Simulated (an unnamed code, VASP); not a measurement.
Na2GaOsC6N6 in VASP and in the unnamed code

```xyz
16
Lattice="0.0000 5.2328 5.2328 5.2328 0.0000 5.2328 5.2328 5.2328 0.0000" Properties=species:S:1:pos:R:3 pbc="T T T"
Na    2.6164    2.6164    2.6164
Na    7.8492    7.8492    7.8492
Ga    5.2328    5.2328    5.2328
Os    0.0000    0.0000    0.0000
C     2.0210    5.2328    5.2328
C     5.2328    2.0210    5.2328
C     5.2328    5.2328    2.0210
C     8.4446    5.2328    5.2328
C     5.2328    8.4446    5.2328
C     5.2328    5.2328    8.4446
N     3.1962    5.2328    5.2328
N     5.2328    3.1962    5.2328
N     5.2328    5.2328    3.1962
N     7.2694    5.2328    5.2328
N     5.2328    7.2694    5.2328
N     5.2328    5.2328    7.2694
```

Alike in both runs: functional PBE; k mesh 6 × 6 × 6; occupations gaussian, width 0.1 eV; no spin polarisation.

The unnamed code relaxed the structure, and its values are those at the end. VASP's run is a single point on that final structure, the one shown.

|  | VASP | unnamed code |
| --- | --- | --- |
| version | VASP 6.6.1 | unnamed code |
| potentials or method | VASP PAW PBE potentials, release 64 (Na_pv, Ga_d, Os, C, N) | scalar-relativistic, plane waves, PAW |
| plane-wave cutoff (eV) | 520 | 420 |
| valence electrons in the cell | 89 | 101 |

```csv
,VASP,unnamed code,unnamed code less VASP
gap on the k mesh at the Fermi level (eV),none,none,-
pressure (GPa),0.5,0.0,-0.52
rms of the force components (eV/Å),0.144,0.001,-0.1426
```

A gap of «none» marks a metal or a gap that the smearing closes. One of these differences is far larger than is usual between the two programs; its cause wasn't traced. With one functional, cell and mesh, what is left measures potentials, basis and numerics. VASP's potentials hold 89 valence electrons a cell and the unnamed code's 101, so a difference there can come from the potentials and not from the codes.

Spin-orbit coupling is off throughout. Noted on VASP's run: the standard files for N, O and F lose accuracy on very short bonds.

Run times:

|  | VASP | unnamed code |
| --- | --- | --- |
| wall time | not given | 40 s |
| run on | 1 core | 1 thread |
| processor | Intel Xeon 8259CL | Intel Xeon Platinum 8488C (Sapphire Rapids) |
| launch command | `mpirun -np 1 vasp_std > vasp.out` | `dft run input.yaml --threads 1 --pin off --max-ram 2560MiB --backend cpu --events-out ev --progress --plain --runs-dir out` |

Each run was timed once on a shared host, so it is rough. The unnamed code's time covers its whole relaxation, of 3 steps. The unnamed code was a development build. These times show the scale of the cost.
